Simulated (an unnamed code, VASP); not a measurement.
SiS2: VASP beside the unnamed code

```
Si S
1.0
    -2.78200    4.77250    2.77600
     2.78200   -4.77250    2.77600
     2.78200    4.77250   -2.77600
Si S
2 4
Direct
  0.75000 0.75000 0.00000
  0.25000 0.25000 0.00000
  0.11820 0.20880 0.32700
  0.88180 0.79120 0.67300
  0.61820 0.29120 0.90940
  0.38180 0.70880 0.09060
```

Alike in both runs: task relaxation of the atoms; functional PBE; k mesh 8 × 8 × 8; occupations fermi-dirac, width 0.01 eV; no spin polarisation.

|  | VASP | unnamed code |
| --- | --- | --- |
| version | VASP 6.6.1 | unnamed code |
| potentials or method | VASP PAW PBE potentials, release 64 (Si, S) | plane-wave PAW, scalar-relativistic |
| plane-wave cutoff (eV) | 450 | 420 |
| valence electrons in the cell | 32 | 32 |

The unnamed code gave:

| Quantity | Value |
| --- | --- |
| gap on the k mesh at the Fermi level, each at its own relaxed structure (eV) | 2.74 |

Q: Which values does VASP return?

A: gap on the k mesh at the Fermi level, each at its own relaxed structure (eV): 2.76.

The unnamed code's warnings: stress scf threshold loose.

Run times:

|  | VASP | unnamed code |
| --- | --- | --- |
| wall time | not given | 85 s |
| run on | 4 cores (one MPI rank each) | 1 thread |
| processor | Intel Xeon 6975P-C (Granite Rapids) | Arm Neoverse N1 |
| launch command | `mpirun -np 4 vasp_std > vasp.out` | `dft run input.yaml --threads 1 --pin off --max-ram 3072MiB --backend cpu --events-out ev --progress --plain --runs-dir out` |

Each time is that of a single run on a shared host, so it is rough. The unnamed code's time covers its whole relaxation, of 3 steps. The unnamed code was a development build.
